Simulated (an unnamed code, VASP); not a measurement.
**One calculation of CaSe, two programs**

```xyz
4
Lattice="5.0056 0.0000 0.0000 -2.5028 4.3350 0.0000 0.0000 0.0000 6.0226" Properties=species:S:1:pos:R:3 pbc="T T T"
Ca    0.0000    2.8900   -0.3764
Ca    2.5028    1.4450    2.6349
Se    0.0000    2.8900    2.6349
Se    2.5028    1.4450    5.6462
```

Change from the starting cell: uniaxial_z strain +2.5%.

Alike in both runs: task single point; functional r2SCAN; k mesh 6 × 6 × 4; no spin polarisation.

|  | VASP | unnamed code |
| --- | --- | --- |
| version | VASP 6.6.1 | unnamed code |
| potentials or method | VASP PAW PBE potentials, release 64 (Ca_sv, Se) | plane waves, PAW |
| plane-wave cutoff (eV) | 520 | 500 |
| occupations | gaussian, width 0.01 eV | fixed |
| valence electrons in the cell | 32 | 52 |

The unnamed code gave:

```
gap on the k mesh at the Fermi level (eV)                     : 2.93
pressure (GPa)                                                : -1.0
traceless stress, the component that is largest in VASP (GPa) : -1.22
```

Q: What did VASP give for the same quantities?

A: gap on the k mesh at the Fermi level (eV): 2.93; pressure (GPa): -0.8; traceless stress, the component that is largest in VASP (GPa): -1.25.

VASP's potentials were made for PBE, not for r2SCAN. VASP's potentials hold 32 valence electrons a cell and the unnamed code's 52, so a difference there can come from the potentials and not from the codes.

Time and hardware:

- unnamed code: 18 s of wall time on 2 threads (processor not recorded), started by `dft run input.yaml --threads 2 --pin off --max-ram 2211MiB --backend cpu --events-out ev --progress --plain --runs-dir out`.

Each time is that of a single run on a shared host, so it is rough. A time includes anything else that the run computed. The unnamed code was a development build. These times show the scale of the cost.
